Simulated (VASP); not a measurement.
# CrSiS (Cmmm) in VASP: single point with PBE

Aim: the single point of CrSiS with PBE.

Everything below comes from runs of VASP 6.6.1. Logs are shortened: lines on timing, memory, paths and dates and some standing lists are left out, and cuts for length are marked.

**1. The cell of the first run**

The typed cell holds 3 atoms: a = 3.347 Å, b = 3.347 Å, c = 5.048 Å, α = 90.00°, β = 90.00°, γ = 89.97°.

The cell was generated, and may not be a known phase.

**2. Single point, PBE, collinear spin, ferromagnetic start**

INCAR

```
SYSTEM = CrSiS
PREC = Accurate
ENCUT = 500
EDIFF = 1E-6
ISMEAR = 0
SIGMA = 0.15
LREAL = .False.
LASPH = .True.
NELM = 200
ALGO = Normal
ISIF = 2
LWAVE = .False.
LCHARG = .False.
ISPIN = 2
MAGMOM = 3 0 0
LORBIT = 11
LMAXMIX = 4
GGA = PE
NBANDS = 22
GGA_COMPAT = .False.
```

KPOINTS

```
Automatic mesh
0
Gamma
  4 4 4
  0 0 0
```

POSCAR

```
CrSiS
1.0
    2.3670429512     -2.3658415774      0.0000000000
    2.3670429512      2.3658415774      0.0000000000
    0.0000000000      0.0000000000      5.0484370909
Cr Si S
1 1 1
Direct
    0.0000000000      0.0000000000      0.0000000000
    0.5000000000      0.5000000000      0.5000000000
    0.5000000000      0.5000000000      0.0000000000
```

Potentials or basis: VASP PAW PBE potentials, release 64 (Cr_pv, Si, S).

Launch:

```
cat potpaw_PBE.64/Cr_pv/POTCAR potpaw_PBE.64/Si/POTCAR potpaw_PBE.64/S/POTCAR > POTCAR
mpirun -np 1 vasp_std > vasp.out
```

OUTCAR:

```text
SYSTEM = CrSiS
   PREC = Accurate
   ENCUT = 500
   EDIFF = 1E-6
   ISMEAR = 0
   LREAL = .False.
   LASPH = .True.
   NELM = 200
   ISIF = 2
   ISPIN = 2
   LORBIT = 11
   GGA = PE

 ion  position               nearest neighbor table
   1  0.000  0.000  0.000-   3 2.37   3 2.37   3 2.37   3 2.37
   2  0.500  0.500  0.500-   3 2.52   3 2.52
   3  0.500  0.500  0.000-   1 2.37   1 2.37   1 2.37   1 2.37   2 2.52   2 2.52

  LATTYP: Found a base centered orthorhombic cell.
 ALAT       =     4.7316831548
 B/A-ratio  =     1.0005077998
 C/A-ratio  =     1.0669431840

  Lattice vectors:

 A1 = (  -2.3670429512,  -2.3658415774,   0.0000000000)
 A2 = (   2.3670429512,  -2.3658415774,   0.0000000000)
 A3 = (   0.0000000000,   0.0000000000,   5.0484370909)

Analysis of symmetry for initial positions (statically):
=====================================================================
 Subroutine PRICEL returns:
 Original cell was already a primitive cell.

 Routine SETGRP: Setting up the symmetry group for a
 base centered orthorhombic supercell.

 Subroutine GETGRP returns: Found  8 space group operations
 (whereof  8 operations were pure point group operations)
 out of a pool of  8 trial point group operations.

The static configuration has the point symmetry D_2h.

Analysis of symmetry for dynamics (positions and initial velocities):
=====================================================================
 Subroutine PRICEL returns:
 Original cell was already a primitive cell.

 Routine SETGRP: Setting up the symmetry group for a
 base centered orthorhombic supercell.

 Subroutine GETGRP returns: Found  8 space group operations
 (whereof  8 operations were pure point group operations)
 out of a pool of  8 trial point group operations.

The dynamic configuration has the point symmetry D_2h.

Analysis of structural, dynamic, and magnetic symmetry:
=====================================================================
 Subroutine PRICEL returns:
 Original cell was already a primitive cell.

 Routine SETGRP: Setting up the symmetry group for a
 base centered orthorhombic supercell.

 Subroutine GETGRP returns: Found  8 space group operations
 (whereof  8 operations were pure point group operations)
 out of a pool of  8 trial point group operations.

The overall configuration has the point symmetry D_2h.

[... 117 lines left out ...]
  volume/ion in A,a.u.               =      18.85       127.19
  Fermi-wavevector in a.u.,A,eV,Ry     =   1.195151  2.258508 19.434373  1.428386
  Thomas-Fermi vector in A             =   2.331124
   LORBIT       =     11    0 simple, 1 ext, 2 COOP (PROOUT), +10 PAW based schemes
   GGA     = PE    functional components
   LHFCALC =     F    Hartree Fock is set to
   AEXX    =    0.0000 exact exchange contribution
   IVDW    =     0    specifies the selected vdW correction
   LEPSILON=     F    determine dielectric tensor
   LRPA    =     F    only Hartree local field effects (RPA)
 spin polarized calculation
 Gauss-broadening in eV      SIGMA  =   0.15
  energy-cutoff  :      500.00
  volume of cell :       56.54
 maximum number of plane-waves:      1460
   NGX = 13   NGY = 13   NGZ = 19

 number of electron      22.0000011 magnetization       3.4059441

 Free energy of the ion-electron system (eV)
  ---------------------------------------------------
  ext. energy  EPLUGINS =         0.00000000
  ---------------------------------------------------
  free energy    TOTEN  =       -17.74674044 eV

  energy without entropy =      -17.73038349  energy(sigma->0) =      -17.73856196

 E-fermi :   6.5890     XC(G=0): -10.2003

 val. band max:        6.5667813479   @ k =   0.5000   0.5000   0.2500
 cond. band min:       6.6421544902   @ k =   0.5000   0.5000   0.0000
 fundamental gap:      0.0753731423
 Fermi energy:         6.5890137410

 spin component 1

 k-point     1 :       0.0000    0.0000    0.0000
  band No.  band energies     occupation
      1     -37.8132      1.00000
      2     -37.8131      1.00000
      3     -37.6615      1.00000
      4      -9.0273      1.00000
      5      -0.9169      1.00000
      6      -0.2511      1.00000
[... 514 lines left out ...]
     21      14.7241      0.00000
     22      16.5486      0.00000
 Fermi energy:         6.5890137410

 spin component 2

 k-point     1 :       0.0000    0.0000    0.0000
  band No.  band energies     occupation
      1     -34.5492      1.00000
      2     -34.5481      1.00000
      3     -34.0832      1.00000
      4      -8.9327      1.00000
      5      -1.0696      1.00000
      6      -0.1324      1.00000
[... 514 lines left out ...]
     21      17.2072      0.00000
     22      17.2118      0.00000

------------------------ aborting loop because EDIFF is reached ----------------------------------------

  FORCE on cell =-STRESS in cart. coord.  units (eV):
  Direction    XX          YY          ZZ          XY          YZ          ZX
  --------------------------------------------------------------------------------------
  -------------------------------------------------------------------------------------
  Total       -0.0261439     -0.0037142     -0.0033566      0.0000000      0.0000000      0.0000000
  in kB       -0.7408018     -0.1052426     -0.0951125      0.0000000      0.0000000      0.0000000
  external PRESSURE =      -0.3137189 kB  Pullay stress =       0.0000000 kB

 VOLUME and BASIS-vectors are now :
 -----------------------------------------------------------------------------
  energy-cutoff  :      500.00
  volume of cell :       56.54
      direct lattice vectors                 reciprocal lattice vectors
     2.367042951 -2.365841577  0.000000000     0.211234021 -0.211341285  0.000000000
     2.367042951  2.365841577  0.000000000     0.211234021  0.211341285  0.000000000
     0.000000000  0.000000000  5.048437091     0.000000000  0.000000000  0.198081105

 POSITION                                       TOTAL-FORCE (eV/Angst)
 -----------------------------------------------------------------------------------
      0.00000      0.00000      0.00000        -0.000000     -0.000000      0.000000
      2.36704      0.00000      2.52422         0.000000      0.000000      0.000000
      2.36704      0.00000      0.00000        -0.000000     -0.000000      0.000000
 -----------------------------------------------------------------------------------
    total drift:                               -0.000000     -0.000000      0.000000

  FREE ENERGIE OF THE ION-ELECTRON SYSTEM (eV)
  ---------------------------------------------------
  free  energy   TOTEN  =       -17.7467404416 eV

  energy  without entropy=      -17.7303834858  energy(sigma->0) =      -17.73856196

 total charge

# of ion       s       p       d       tot
------------------------------------------
    1        0.231   6.188   4.231  10.650
    2        0.926   0.564   0.000   1.490
    3        1.333   2.421   0.000   3.754
--------------------------------------------------
tot          2.490   9.173   4.231  15.894

 magnetization (x)

# of ion       s       p       d       tot
------------------------------------------
    1        0.058   0.021   3.303   3.382
    2       -0.004  -0.078   0.000  -0.082
    3       -0.003  -0.056   0.000  -0.059
--------------------------------------------------
tot          0.050  -0.112   3.303   3.241
```

Run time: 29 s. Hardware: 1 thread of Intel Xeon 8481C, shared host; peak memory 0.19 GiB.

What came out:

| Quantity | Value |
| --- | --- |
| Free energy | -17.7467 eV |
| Pressure | 0.0 GPa |
| Net moment | 3.41 μB per cell |
| Site moments | Cr +3.38; Si -0.08; S -0.06 μB |
| Valence electrons inside the program's atomic spheres | Cr 10.65; Si 1.49; S 3.75 |

Caveat: the k points lie up to 0.47 Å⁻¹ apart; an empty level that is flat over the whole mesh can mark a ghost state of the potentials, or a narrow d or f band; a cell with one magnetic atom can't hold antiferromagnetic order, which such compounds often take.
